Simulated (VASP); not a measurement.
Here is a VASP 6.6.1 calculation.

The input INCAR:

```
  PREC = Accurate
  ENCUT = 500
  EDIFF = 1E-7
  ISMEAR = 0
  SIGMA = 0.05
  LREAL = F
  LASPH = T
  NELM = 120
  ALGO = Normal
  ISIF = 3
  LWAVE = F
  LCHARG = F
  GGA = PS
  IBRION = 2
  NSW = 80
  EDIFFG = -0.01
  PSTRESS = 600.0
  GGA_COMPAT = F
  NELMIN = 4
```

The input KPOINTS:

```
regular mesh
0
Gamma
  18 18 18
```

The input POSCAR:

```
Hf
1.0
   -1.5929614518      1.5929614518      1.5929614518
    1.5929614518     -1.5929614518      1.5929614518
    1.5929614518      1.5929614518     -1.5929614518
Hf
1
Direct
    0.0000000000      0.0000000000      0.0000000000
```

Potentials or basis: VASP PAW PBE potentials, release 64 (Hf_pv).

Launch:

```bash
$ cat potpaw_PBE.64/Hf_pv/POTCAR > POTCAR
$ mpirun -np 1 vasp_std > vasp.out
```

Problem. Estimate the band gap on the k mesh.

Solution. Zero (bands 5 and 6 overlap by 2.82 eV).

Problem. What does it give for the relaxed cell?

Solution. a = 2.710 Å, b = 2.710 Å, c = 2.710 Å, α = 109.47°, β = 109.47°, γ = 109.47°.

Problem. Predict the relaxed volume.

Solution. 15.32 Å³/atom.

Problem. Predict the space group after relaxing (to 0.1 Å).

Solution. Im-3m (No. 229).

The path:
```csv
step,energy change (eV),largest force (eV/Å),pressure (GPa),volume (Å³)
1,0.0000,0.0000,44.79,16.17
2,1.6539,0.0000,125.13,12.84
3,0.2622,0.0000,59.15,15.36
4,0.2775,0.0000,59.95,15.32
```

Caveat: the cell is relaxed towards a set pressure, so the run minimises the enthalpy, not the energy; the PAW data sets were made with another functional, which shifts forces and pressure a little; spin-orbit coupling is left out, which moves the levels of the heavy elements.

The PBEsol cell relaxation behind this needed 44 s (wall time) on one MPI rank of Intel Xeon 8481C. The host was shared with other jobs.
